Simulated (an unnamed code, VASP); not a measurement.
# One calculation of Si, two programs

Contents of POSCAR:

```
Si
1.0
    2.6391948715      0.0000000000      0.0000000000
   -1.3195974358      2.2856098043      0.0000000000
    0.0000000000      0.0000000000      4.4165628095
Si
2
Direct
    0.3333333333      0.6666666667      0.2500000000
    0.6666666667      0.3333333333      0.7500000000
```

File INCAR.step1:

```
SYSTEM = Si
PREC     = Accurate       ! precision mode
ENCUT    = 520            ! plane-wave cutoff, eV
ISMEAR   = 0              ! smearing method
SIGMA    = 0.15           ! smearing width, eV
LREAL    = .FALSE.        ! projectors in reciprocal space
LASPH    = .TRUE.         ! aspherical terms in the spheres
NELM     = 100            ! most SCF steps
NBANDS   = 11             ! bands
GGA      = PE             ! functional
ALGO     = Normal         ! electronic algorithm
EDIFF    = 1E-4           ! SCF threshold, eV
LWAVE    = .TRUE.         ! write WAVECAR
LCHARG   = .FALSE.        ! write CHGCAR
```

File INCAR.step2:

```
SYSTEM = Si
PREC     = Accurate       ! precision mode
ENCUT    = 520            ! plane-wave cutoff, eV
EDIFF    = 1E-6           ! SCF threshold, eV
ISMEAR   = 0              ! smearing method
SIGMA    = 0.15           ! smearing width, eV
LREAL    = .FALSE.        ! projectors in reciprocal space
LASPH    = .TRUE.         ! aspherical terms in the spheres
NELM     = 100            ! most SCF steps
ALGO     = Normal         ! electronic algorithm
ISIF     = 2              ! what is computed and relaxed
LWAVE    = .FALSE.        ! write WAVECAR
LCHARG   = .FALSE.        ! write CHGCAR
METAGGA  = R2SCAN         ! meta-GGA
LMIXTAU  = .TRUE.       
NBANDS   = 11             ! bands
ISTART   = 1
```

The input KPOINTS:

```
Automatic mesh
0
G
  24 24 14
  0 0 0
```

Input for the unnamed code:

```yaml
crystal:
  lattice:
    - [2.6391948715, 0.0, 0.0]
    - [-1.3195974358, 2.2856098043, 0.0]
    - [0.0, 0.0, 4.4165628095]
  atoms:
    - { symbol: Si, position: [0.3333333333, 0.6666666667, 0.25] }
    - { symbol: Si, position: [0.6666666667, 0.3333333333, 0.75] }
basis:
  ecutwfc: 500
kpoints:
  mp_grid: { grid: [24, 24, 14] }
hamiltonian:
  xc: r2scan
scf:
  occupations: { method: gaussian, width: 0.15 }
output:
  forces: true
  stress: true
  eigenvalues: true
```

Change from the starting cell: strain +0.000 along x and y, -0.030 along z, atoms carried along.

Alike in both runs: task single point; functional r2SCAN; k mesh 24 × 24 × 14; occupations gaussian, width 0.15 eV; no spin polarisation.

```csv
,VASP,unnamed code
version,VASP 6.6.1,unnamed code
potentials or method,"VASP PAW PBE potentials, release 64 (Si)","scalar-relativistic, plane waves, PAW"
plane-wave cutoff (eV),520,500
valence electrons in the cell,8,8
```

The unnamed code gave:

| Item | Value |
| --- | --- |
| gap on the k mesh at the Fermi level (eV) | none |
| pressure (GPa) | 2.7 |
| traceless stress, the component that is largest in VASP (GPa) | 1.54 |

**Question.** What did VASP give for the same quantities?

**Answer.** gap on the k mesh at the Fermi level (eV): none; pressure (GPa): 2.7; traceless stress, the component that is largest in VASP (GPa): 1.56.

VASP's potentials were made for PBE, not for r2SCAN. A gap of «none» marks a metal or a gap that the smearing closes.

Time and hardware:

|  | unnamed code | VASP |
| --- | --- | --- |
| wall time | 2.1 s | not given |
| run on | 2 threads | 1 core |
| processor | AMD EPYC 9R45 (Zen 5) | Intel Xeon Platinum 8488C (Sapphire Rapids) |
| launch command | `dft run input.yaml --threads 2 --pin off --max-ram 5120MiB --backend cpu --events-out ev --progress --plain --runs-dir out` | `mpirun -np 1 vasp_std > vasp.out` |

Each run was timed once on a host shared with other jobs, which can slow it. A time includes anything else that the run computed. The unnamed code was a development build.
